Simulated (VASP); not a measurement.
# HfTi2S4 (P1) in VASP: relaxation of cell and atoms with PBE

Aim: the relaxation of cell and atoms of HfTi2S4 with PBE.

All numbers are computed with VASP 6.6.1; they aren't measurements. Logs are shortened: lines on timing, memory, paths and dates and some standing lists are left out, and cuts for length are marked.

## (1) The cell of the first run

The typed cell holds 7 atoms: a = 3.379 Å, b = 3.406 Å, c = 12.845 Å, α = 91.18°, β = 91.30°, γ = 121.44°.

## (2) Relaxation of cell and atoms, PBE

The input, INCAR:

```
  PREC = Accurate
  ENCUT = 600
  EDIFF = 1E-6
  ISMEAR = 0
  SIGMA = 0.2
  LREAL = F
  LASPH = T
  NELM = 100
  ALGO = Normal
  ISIF = 3
  LWAVE = F
  LCHARG = F
  GGA = PE
  IBRION = 2
  NSW = 80
  EDIFFG = -0.025
```

The input, KPOINTS:

```
regular mesh
0
Gamma
  6 6 2
```

The input, POSCAR:

```
HfTi2S4
1.0
    3.3784944990     -0.0508327530     -0.0386248763
   -1.7332697049      2.9318689112     -0.0352523427
   -0.1481436903     -0.2416561436     12.8413816802
Hf Ti S
1 2 4
Direct
    0.0124243499      0.0223192013      0.0013475762
    0.0071725292      0.9921911665      0.7405466615
   -0.0181047109     -0.0200293086      0.2595609024
    0.6694589657      0.3238398498      0.8688187900
    0.3202517148      0.6771391071      0.1287805569
    0.6627859967      0.3153990942      0.3742467904
    0.3460111546      0.6891408898      0.6266987225
```

Potentials or basis: VASP PAW PBE potentials, release 64 (Hf_pv, Ti_sv, S).

Command:

```console
cat potpaw_PBE.64/Hf_pv/POTCAR potpaw_PBE.64/Ti_sv/POTCAR potpaw_PBE.64/S/POTCAR > POTCAR
mpirun -np 1 vasp_std > vasp.out
```

OUTCAR:

```text
PREC = Accurate
   ENCUT = 600
   EDIFF = 1E-6
   ISMEAR = 0
   LREAL = F
   LASPH = T
   NELM = 100
   ISIF = 3
   GGA = PE
   IBRION = 2
   NSW = 80
   EDIFFG = -0.025

 ion  position               nearest neighbor table
   1  0.012  0.022  0.001-   5 2.47   5 2.53   4 2.55   4 2.60   4 2.60   5 2.63   3 3.32   2 3.35

   2  0.007  0.992  0.741-   7 2.36   7 2.40   4 2.47   7 2.54   4 2.58   4 2.59   1 3.35
   3  0.982  0.980  0.260-   6 2.41   6 2.43   6 2.47   5 2.50   5 2.54   5 2.68   1 3.32
   4  0.669  0.324  0.869-   2 2.47   1 2.55   2 2.58   2 2.59   1 2.60   1 2.60
   5  0.320  0.677  0.129-   1 2.47   3 2.50   1 2.53   3 2.54   1 2.63   3 2.68
   6  0.663  0.315  0.374-   3 2.41   3 2.43   3 2.47
   7  0.346  0.689  0.627-   2 2.36   2 2.40   2 2.54

  LATTYP: Found a triclinic cell.
 ALAT       =     3.3185225344
 B/A-ratio  =     1.0182536400
 C/A-ratio  =     3.8705506741
 COS(alpha) =     0.0226762833
 COS(beta)  =     0.0443083736
 COS(gamma) =     0.4828761296

  Lattice vectors:

 A1 = (   1.6452247941,   2.8810361582,  -0.0738772190)
 A2 = (   3.3784944990,  -0.0508327530,  -0.0386248763)
 A3 = (   0.1481436903,   0.2416561436, -12.8413816802)

Analysis of symmetry for initial positions (statically):
=====================================================================
 Subroutine PRICEL returns:
 Original cell was already a primitive cell.

 Routine SETGRP: Setting up the symmetry group for a
 triclinic supercell.

 Subroutine GETGRP returns: Found  1 space group operations
 (whereof  1 operations were pure point group operations)
 out of a pool of  2 trial point group operations.

The static configuration has the point symmetry C_1 .

Analysis of symmetry for dynamics (positions and initial velocities):
=====================================================================
 Subroutine PRICEL returns:
 Original cell was already a primitive cell.

 Routine SETGRP: Setting up the symmetry group for a
 triclinic supercell.

 Subroutine GETGRP returns: Found  1 space group operations
 (whereof  1 operations were pure point group operations)
 out of a pool of  2 trial point group operations.

The dynamic configuration has the point symmetry C_1 .

 Subroutine INISYM returns: Found  1 space group operations
 (whereof  1 operations are pure point group operations),
 and found     1 'primitive' translations

----------------------------------------------------------------------------------------

                                     Primitive cell

  volume of cell :     126.0044

  direct lattice vectors                    reciprocal lattice vectors
     3.378494499 -0.050832753 -0.038624876     0.298725603  0.176682775  0.006771140
    -1.733269705  2.931868911 -0.035252343     0.005254554  0.344264396  0.006539174
    -0.148143690 -0.241656144 12.841381680     0.000912945  0.001476514  0.077911558

  length of vectors
     3.379097650  3.406071331 12.844509633     0.347130577  0.344366586  0.077930895

  position of ions in fractional coordinates (direct lattice)
     0.012424350  0.022319201  0.001347576
     0.007172529  0.992191166  0.740546661
     0.981895289  0.979970691  0.259560902
     0.669458966  0.323839850  0.868818790
     0.320251715  0.677139107  0.128780557
     0.662785997  0.315399094  0.374246790
     0.346011155  0.689140890  0.626698723

  ion indices of the primitive-cell ions
   primitive index   ion index
                 1           1
                 2           2
                 3           3
                 4           4
                 5           5
                 6           6
                 7           7

----------------------------------------------------------------------------------------

 KPOINTS: regular mesh

Automatic generation of k-mesh.
 Grid dimensions read from file:
 generate k-points for:    6    6    2

 Generating k-lattice:

  Cartesian coordinates                     Fractional coordinates (reciprocal lattice)
     0.049787600  0.029447129  0.001128523     0.166666667 -0.000000000  0.000000000
     0.000875759  0.057377399  0.001089862     0.000000000  0.166666667  0.000000000
     0.000456472  0.000738257  0.038955779     0.000000000  0.000000000  0.500000000

  Length of vectors
     0.057855096  0.057394431  0.038965448

  Shift w.r.t. Gamma in fractional coordinates (k-lattice)
     0.000000000  0.000000000  0.000000000

 Subroutine IBZKPT returns following result:
 ===========================================

 Found     40 irreducible k-points:

 Following reciprocal coordinates:
            Coordinates               Weight
  0.000000  0.000000  0.000000      1.000000
  0.166667  0.000000  0.000000      2.000000
  0.333333  0.000000  0.000000      2.000000
  0.500000  0.000000  0.000000      1.000000
 -0.000000  0.166667  0.000000      2.000000
  0.166667  0.166667  0.000000      2.000000
[... 16 lines left out ...]
  0.333333  0.000000  0.500000      2.000000
  0.500000  0.000000  0.500000      1.000000
 [... further k-points ...]
   k-points           NKPTS =     40   k-points in BZ     NKDIM =     40   number of bands    NBANDS=     34
   number of dos      NEDOS =    301   number of ions     NIONS =      7
   total plane-waves  NPLWV =  84672
   dimension x,y,z NGX =    28 NGY =   28 NGZ =  108
   dimension x,y,z NGXF=    56 NGYF=   56 NGZF=  216
   ions per type =               1   2   4
   NGX,Y,Z   is equivalent  to a cutoff of  13.78, 13.67, 13.98 a.u.
   NGXF,Y,Z  is equivalent  to a cutoff of  27.55, 27.33, 27.96 a.u.
 SYSTEM =  unknown system
   PREC   = accura    normal or accurate (medium, high low for compatibility)
   ISTART =      0    job   : 0-new  1-cont  2-samecut
   ICHARG =      2    charge: 1-file 2-atom 10-const
   ISPIN  =      1    spin polarized calculation?
   LNONCOLLINEAR =      F non collinear calculations
   LSORBIT =      F    spin-orbit coupling
   LASPH  =      T    aspherical Exc in radial PAW
   ENCUT  =  600.0 eV  44.10 Ry    6.64 a.u.   6.75  6.80 25.65*2*pi/ulx,y,z
   NELM   =    100;   NELMIN=  2; NELMDL= -5     # of ELM steps
   EDIFF  = 0.1E-05   stopping-criterion for ELM
   LREAL  =      F    real-space projection
   EDIFFG = -.3E-01   stopping-criterion for IOM
   NSW    =     80    number of steps for IOM
   IBRION =      2    ionic relax: 0-MD 1-quasi-New 2-CG
   NFREE  =      1    steps in history (QN), initial steepest desc. (CG)
   ISIF   =      3    stress and relaxation
   ISYM   =      2    0-nonsym 1-usesym 2-fastsym
   POTIM  = 0.5000    time-step for ionic-motion
   TEBEG  =    0.0;   TEEND  =   0.0 temperature during run
   PSTRESS=    0.0 pullay stress
   NELECT =      58.0000    total number of electrons
   NUPDOWN=      -1.0000    fix difference up-down
   EMIN   =  10.00;   EMAX   =-10.00  energy-range for DOS
   EFERMI =   0.00;   METHOD = LEGACY
   ISMEAR =     0;   SIGMA  =   0.20  broadening in eV -4-tet -1-fermi 0-gaus
   EFERMI_NEDOS =   21; number of points for ismear=-14 and -15
   IALGO  =     38    algorithm
   IMIX   =      4    mixing-type and parameters
     AMIX     =   0.40;   BMIX     =  1.00
     AMIX_MAG =   1.60;   BMIX_MAG =  1.00
  volume/ion in A,a.u.               =      18.00       121.47
  Fermi-wavevector in a.u.,A,eV,Ry     =   1.264025  2.388661 21.738831  1.597759
  Thomas-Fermi vector in A             =   2.397351
   LORBIT       =      0    0 simple, 1 ext, 2 COOP (PROOUT), +10 PAW based schemes
   GGA     = PE    functional components
   LHFCALC =     F    Hartree Fock is set to
   AEXX    =    0.0000 exact exchange contribution
   IVDW    =     0    specifies the selected vdW correction
   LEPSILON=     F    determine dielectric tensor
   LRPA    =     F    only Hartree local field effects (RPA)
 conjugate gradient relaxation of ions
 non-spin polarized calculation
 Gauss-broadening in eV      SIGMA  =   0.20
  energy-cutoff  :      600.00
  volume of cell :      126.00
 maximum number of plane-waves:      4227
   NGX = 13   NGY = 13   NGZ = 51

--------------------------------------- Ionic step        1  -------------------------------------------

 number of electron      58.0000000 magnetization

 Free energy of the ion-electron system (eV)
  ---------------------------------------------------
  ext. energy  EPLUGINS =         0.00000000
  ---------------------------------------------------
  free energy    TOTEN  =       -51.39844204 eV

  energy without entropy =      -51.27692048  energy(sigma->0) =      -51.33768126

------------------------ aborting loop because EDIFF is reached ----------------------------------------

  FORCE on cell =-STRESS in cart. coord.  units (eV):
  Direction    XX          YY          ZZ          XY          YZ          ZX
  --------------------------------------------------------------------------------------
  -------------------------------------------------------------------------------------
  Total        0.2990974      0.3023833      0.0243449      1.2316029      3.5206055      1.9874150
  in kB        3.8030993      3.8448804      0.3095518     15.6601426     44.7653893     25.2704845
  external PRESSURE =       2.6525105 kB  Pullay stress =       0.0000000 kB
[... 104 lines left out ...]
  FREE ENERGIE OF THE ION-ELECTRON SYSTEM (eV)
  ---------------------------------------------------
  free  energy   TOTEN  =       -51.6449042644 eV

  energy  without entropy=      -51.5222368772  energy(sigma->0) =      -51.58357057

[... ionic steps 4 to 9 ...]

--------------------------------------- Ionic step       10  -------------------------------------------

 number of electron      57.9999998 magnetization

------------------------ aborting loop because EDIFF is reached ----------------------------------------

  FORCE on cell =-STRESS in cart. coord.  units (eV):
  Direction    XX          YY          ZZ          XY          YZ          ZX
  --------------------------------------------------------------------------------------
  -------------------------------------------------------------------------------------
  Total        0.0711341      0.0631220      0.0264073      0.0039836     -0.0245765      0.0046976
  in kB        0.8978711      0.7967410      0.3333196      0.0502820     -0.3102097      0.0592938
  external PRESSURE =       0.6759772 kB  Pullay stress =       0.0000000 kB
[... 67 lines left out ...]
  energy  without entropy=      -51.5685325460  energy(sigma->0) =      -51.62752388

--------------------------------------- Ionic step       12  -------------------------------------------

 number of electron      57.9999999 magnetization

 Free energy of the ion-electron system (eV)
  ---------------------------------------------------
  ext. energy  EPLUGINS =         0.00000000
  ---------------------------------------------------
  free energy    TOTEN  =       -51.68663762 eV

  energy without entropy =      -51.56798296  energy(sigma->0) =      -51.62731029

 E-fermi :   6.8490     XC(G=0): -10.5988

 val. band max:        6.7503504943   @ k =   0.3333   0.5000   0.5000
 cond. band min:       6.9124658690   @ k =  -0.0000   0.3333   0.0000
 fundamental gap:      0.1621153746
 Fermi energy:         6.8490038437

 k-point     1 :       0.0000    0.0000    0.0000
  band No.  band energies     occupation
      1     -50.6902      2.00000
      2     -50.6901      2.00000
      3     -26.9407      2.00000
      4     -26.9395      2.00000
      5     -26.9147      2.00000
      6     -26.9145      2.00000
[... 877 lines left out ...]
     33       8.6315      0.00000
     34       8.7294      0.00000

 [... further k-points ...]

------------------------ aborting loop because EDIFF is reached ----------------------------------------

  FORCE on cell =-STRESS in cart. coord.  units (eV):
  Direction    XX          YY          ZZ          XY          YZ          ZX
  --------------------------------------------------------------------------------------
  -------------------------------------------------------------------------------------
  Total       -0.0617052     -0.0774917     -0.1127127     -0.0057406      0.0013695     -0.0015340
  in kB       -0.7773664     -0.9762462     -1.4199619     -0.0723198      0.0172525     -0.0193251
  external PRESSURE =      -1.0578582 kB  Pullay stress =       0.0000000 kB
[... 22 lines left out ...]
  FREE ENERGIE OF THE ION-ELECTRON SYSTEM (eV)
  ---------------------------------------------------
  free  energy   TOTEN  =       -51.6866376247 eV

  energy  without entropy=      -51.5679829645  energy(sigma->0) =      -51.62731029

 reached required accuracy - stopping structural energy minimisation
```

Run time: 27 min. Hardware: 1 thread of AMD EPYC 7R13 (Zen 3), shared host; peak memory 0.39 GiB.

Results:

| Property | Result |
| --- | --- |
| Free energy | -51.6866 eV |
| Relaxed volume | 18.17 Å³/atom |
| Relaxed cell | a = 3.373 Å, b = 3.374 Å, c = 12.902 Å, α = 89.81°, β = 89.84°, γ = 119.98° |
| Space group after relaxing (to 0.1 Å) | P-3m1 (No. 164) |
| Energy gained by relaxing | 41.2 meV/atom |
| Ionic steps | 12 |
| Pressure after relaxing | -0.1 GPa |
| Largest force after relaxing | 0.023 eV/Å |
| Band gap on the k mesh | zero (bands 29 and 30 overlap by 0.51 eV) |

Forces in eV/Å, atoms in the order of the input:
```
Hf   0.001 -0.019  0.002
Ti  -0.002  0.009  0.000
Ti  -0.004  0.012  0.005
S    0.010 -0.009 -0.009
S    0.002 -0.002  0.004
S   -0.001  0.006 -0.022
S   -0.008  0.004  0.020
```

The path:
```csv
step,energy change (eV),largest force (eV/Å),pressure (GPa),volume (Å³)
1,0.0000,0.9744,0.27,126.00
2,-0.2464,0.4294,0.61,126.44
3,-0.2465,0.4285,0.63,126.45
4,-0.2729,0.2576,-0.52,127.79
5,-0.2752,0.2020,-1.06,128.42
6,-0.2817,0.2216,0.56,126.72
7,-0.2829,0.1438,0.12,127.20
8,-0.2868,0.0776,0.04,127.04
9,-0.2874,0.0624,0.00,126.95
10,-0.2880,0.0316,0.07,126.93
11,-0.2881,0.0296,0.10,126.92
12,-0.2882,0.0226,-0.11,127.18
```

Final structure:
```yaml
crystal:
  lattice:
    - [3.37322, 0.00052, 0.00460]
    - [-1.68635, 2.92193, 0.00559]
    - [0.01864, 0.03516, 12.90199]
  atoms:
    - { symbol: Hf, position: [0.00037, 0.00160, 0.00000] }
    - { symbol: Ti, position: [0.00592, 0.00578, 0.73706] }
    - { symbol: Ti, position: [0.99378, 0.99262, 0.26292] }
    - { symbol: S, position: [0.66969, 0.33776, 0.86660] }
    - { symbol: S, position: [0.33038, 0.66406, 0.13343] }
    - { symbol: S, position: [0.65796, 0.32337, 0.37043] }
    - { symbol: S, position: [0.34190, 0.67481, 0.62957] }
```

Levels at points of the mesh, in eV from the Fermi level:
| k point | band 25 | band 26 | band 27 | band 28 | band 29 | band 30 | band 31 | band 32 | band 33 | band 34 |
| --- | --- | --- | --- | --- | --- | --- | --- | --- | --- | --- |
| (0.00, 0.00, 0.00) | -2.01 | -1.34 | -1.33 | -0.83 | 0.24 | 0.24 | 0.39 | 0.39 | 0.86 | 1.13 |
| (0.50, 0.00, 0.00) | -3.01 | -2.34 | -2.29 | -1.84 | -0.49 | -0.16 | 1.54 | 1.54 | 1.76 | 1.89 |
| (0.00, 0.50, 0.00) | -3.06 | -2.34 | -2.29 | -1.84 | -0.49 | -0.17 | 1.54 | 1.54 | 1.76 | 1.89 |
| (0.50, 0.50, 0.00) | -3.03 | -2.34 | -2.30 | -1.84 | -0.49 | -0.16 | 1.54 | 1.54 | 1.76 | 1.89 |
| (0.00, 0.00, 0.50) | -1.99 | -1.36 | -1.35 | -0.37 | 0.24 | 0.24 | 0.39 | 0.39 | 0.40 | 1.14 |
| (0.50, 0.00, 0.50) | -2.91 | -2.42 | -2.22 | -1.86 | -0.41 | -0.27 | 1.54 | 1.54 | 1.78 | 1.88 |
| (0.00, 0.50, 0.50) | -2.96 | -2.42 | -2.21 | -1.86 | -0.41 | -0.27 | 1.54 | 1.54 | 1.78 | 1.89 |
| (0.50, 0.50, 0.50) | -2.93 | -2.42 | -2.22 | -1.86 | -0.41 | -0.27 | 1.54 | 1.54 | 1.78 | 1.88 |

Caveat: the k points lie up to 0.36 Å⁻¹ apart in the final cell, too coarse for converged energies and pressures of a metal; spin-orbit coupling is left out, which moves the levels of the heavy elements.

The gap in the log of VASP goes by the Fermi energy; the results here count the filled bands.